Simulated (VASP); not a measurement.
Set up this calculation in VASP 6.6.1, as the native input.

```
Task                   : single point
Functional             : r2SCAN
Potentials or basis    : VASP PAW PBE potentials, release 64 (Pb_d)
Cutoff                 : 550 eV
k mesh                 : 14 × 14 × 14
Occupations            : gaussian, width 0.1 eV
Spin                   : no spin polarisation
Dipole correction      : no
Further INCAR settings : ALGO = Normal; EDIFF = 1e-06; NBANDS = 13
```

Pb:

```
CELL_PARAMETERS angstrom
0.00000 2.44680 2.44680
2.44680 0.00000 2.44680
2.44680 2.44680 0.00000
ATOMIC_POSITIONS crystal
Pb 0.00000 0.00000 0.00000
```

These files were run (other wordings do the same):

POSCAR

```
Pb
1.0
    0.0000000000      2.4468043775      2.4468043775
    2.4468043775      0.0000000000      2.4468043775
    2.4468043775      2.4468043775      0.0000000000
Pb
1
Direct
    0.0000000000      0.0000000000      0.0000000000
```

INCAR.step1

```
ALGO = Normal
EDIFF = 1E-5
ENCUT = 550
GGA = PE
GGA_COMPAT = False
ISMEAR = 0
LASPH = True
LCHARG = False
LREAL = False
LWAVE = True
NBANDS = 13
NELM = 120
PREC = Accurate
SIGMA = 0.1
```

INCAR.step2

```
ALGO = Normal
EDIFF = 1E-6
ENCUT = 550
GGA_COMPAT = False
ISIF = 2
ISMEAR = 0
ISTART = 1
LASPH = True
LCHARG = True
LELF = True
LMIXTAU = True
LREAL = False
LVHAR = True
LWAVE = False
METAGGA = R2SCAN
NBANDS = 13
NELM = 120
PREC = Accurate
SIGMA = 0.1
```

KPOINTS

```
k-points
0
Gamma
  14 14 14
```

Potentials or basis: VASP PAW PBE potentials, release 64 (Pb_d).

Command:

```bash
$ cat potpaw_PBE.64/Pb_d/POTCAR > POTCAR
$ cp INCAR.step1 INCAR
$ mpirun -np 1 vasp_std > vasp.out
$ cp INCAR.step2 INCAR
$ mpirun -np 1 vasp_std > vasp.out
```

It gave:

```yaml
Pressure: 3.2 GPa
Band_gap_on_the_k_mesh: zero (bands 7 and 8 overlap by 9.69 eV)
```

Caveat: the cell stands under pressure; the PAW data sets were made with another functional, which shifts forces and pressure a little; spin-orbit coupling is left out, which moves the levels of the heavy elements.

Run time: 3.5 min on 1 thread of Intel Xeon 8481C, with other jobs on the host, peak memory 0.19 GiB.
